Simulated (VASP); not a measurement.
The system is YN.

```
Y N
1.0
     0.00000    2.52837    2.52837
     2.52837    0.00000    2.52837
     2.52837    2.52837    0.00000
Y N
1 1
Direct
  0.00000 0.00000 0.00000
  0.25000 0.25000 0.25000
```

This cell differs from its parent crystal: strain -4.0%.

Base run:

```yaml
Program: VASP 6.6.1
Functional: r2SCAN
Potentials_or_basis: VASP PAW PBE potentials, release 64 (Y_sv, N)
Cutoff: 660 eV
k_mesh: 8 × 8 × 8
Occupations: gaussian, width 0.01 eV
Spin: no spin polarisation
```

Its results: band gap on the k mesh 2.66 eV, direct; pressure 18.3 GPa.

Q: The run is repeated on the same cell with these changes: functional from r2SCAN to PBE; cutoff from 660 eV to 600 eV; k mesh from 8 × 8 × 8 to 4 × 4 × 4. What comes out?

A: Band gap on the k mesh 2.31 eV, indirect (the least direct gap lies 0.9 meV higher); pressure 17.7 GPa.

Several settings changed at once, so the effect can't be laid on one alone.

Caveats: some runs use coarse meshes; the PAW data sets were made with another functional, which shifts forces and pressure a little (some runs).

A k mesh can miss the band edges.

Wall times with 2 atoms in the input: PBE single point, 5.1 s; r2SCAN single point, 44 s. They ran on one MPI rank of Intel Xeon 6975P-C (Granite Rapids). Launch command: `mpirun -np 1 vasp_std > vasp.out`. The times give a sense of scale, and aren't a controlled comparison. The hosts were shared with other jobs.
